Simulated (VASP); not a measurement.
Write the native input for VASP 6.6.1 that does the following.

| Quantity | Value |
| --- | --- |
| Task | single point |
| Functional | PBE |
| Potentials or basis | VASP PAW PBE potentials, release 64 (Ac, S) |
| Cutoff | 520 eV |
| k mesh | 8 × 8 × 6 |
| Occupations | gaussian, width 0.05 eV |
| Spin | no spin polarisation |
| Dipole correction | no |
| Further INCAR settings | ALGO = Normal; EDIFF = 1e-07; NBANDS = 25 |

The structure of AcS lies in POSCAR:

```
AcS
1.0
    5.1236438701      0.0000000000      0.0000000000
   -2.5618219351      4.4372057514      0.0000000000
    0.0000000000      0.0000000000      6.0610181641
Ac S
2 2
Direct
    0.6666666667      0.3333333333      0.0626000000
    0.3333333333      0.6666666667      0.5626000000
    0.6666666667      0.3333333333      0.5626000000
    0.3333333333      0.6666666667      0.0626000000
```

These files were run (other wordings do the same):

INCAR

```
SYSTEM = AcS
PREC = Accurate
ENCUT = 520
EDIFF = 1E-7
ISMEAR = 0
SIGMA = 0.05
LREAL = .FALSE.
LASPH = .TRUE.
NELM = 100
ALGO = Normal
ISIF = 2
LWAVE = .FALSE.
LCHARG = .FALSE.
GGA = PE
NBANDS = 25
```

KPOINTS

```
regular mesh
0
G
  8 8 6
  0 0 0
```

Potentials or basis: VASP PAW PBE potentials, release 64 (Ac, S).

Command:

```sh
$ cat potpaw_PBE.64/Ac/POTCAR potpaw_PBE.64/S/POTCAR > POTCAR
$ mpirun -np 1 vasp_std > vasp.out
```

It gave:

```
Pressure               : 0.0 GPa
Band gap on the k mesh : zero (bands 17 and 18 overlap by 1.70 eV)
```

Caveat: spin-orbit coupling is left out, which moves the levels of the heavy elements.

It took 110 s on 1 thread of AMD EPYC 9R45 96-Core Processor (Zen 5), with other jobs on the host, peak memory 0.3 GiB.
